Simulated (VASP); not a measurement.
Set up this calculation in VASP 6.6.1, as the native input.

```
Task                   : single point
Functional             : PBEsol
Potentials or basis    : VASP PAW PBE potentials, release 64 (S, W_sv, Se)
Cutoff                 : 400 eV
k mesh                 : 12 × 12 × 1
Occupations            : gaussian, width 0.04 eV
Spin                   : no spin polarisation
Dipole correction      : yes
Further INCAR settings : ALGO = Normal; EDIFF = 1e-06; NBANDS = 20; NELMDL = -8
```

The structure of WSeS lies in POSCAR:

```
WSeS
1.0
    3.2427724082      0.0000000000      0.0000000000
   -1.6213862041      2.8083232842      0.0000000000
    0.0000000000      0.0000000000     25.9800000000
S W Se
1 1 1
Direct
    0.6666666667      0.3333333333      0.2931512031
    0.3333333333      0.6666666667      0.3519327154
    0.6666666667      0.3333333333      0.4171075986
```

These files were run (other wordings do the same):

INCAR

```
SYSTEM = WSeS
  ALGO = Normal
  DIPOL = 0.5 0.5 0.354
  EDIFF = 1E-6
  ENCUT = 400
  GGA = PS
  GGA_COMPAT = .False.
  IDIPOL = 3
  ISIF = 2
  ISMEAR = 0
  LASPH = .True.
  LCHARG = .True.
  LDIPOL = .True.
  LELF = .True.
  LREAL = .False.
  LVACPOTAV = .True.
  LVHAR = .True.
  LWAVE = .False.
  NBANDS = 20
  NELM = 120
  NELMDL = -8
  PREC = Accurate
  SIGMA = 0.04
```

KPOINTS

```
k-points
0
Gamma
  12 12 1
  0 0 0
```

Potentials or basis: VASP PAW PBE potentials, release 64 (S, W_sv, Se).

The run is started by

```bash
$ cat potpaw_PBE.64/S/POTCAR potpaw_PBE.64/W_sv/POTCAR potpaw_PBE.64/Se/POTCAR > POTCAR
$ mpirun -np 1 vasp_std > vasp.out
```

Results of the run:

```
Largest force          : 0.135 eV/Å
Band gap on the k mesh : 1.69 eV
```

Caveat: the PAW data sets were made with another functional, which shifts forces and pressure a little; spin-orbit coupling is left out, which moves the levels of the heavy elements.

Wall time 87 s on 1 thread of Intel Xeon 8481C, with other jobs on the host, peak memory 0.34 GiB.
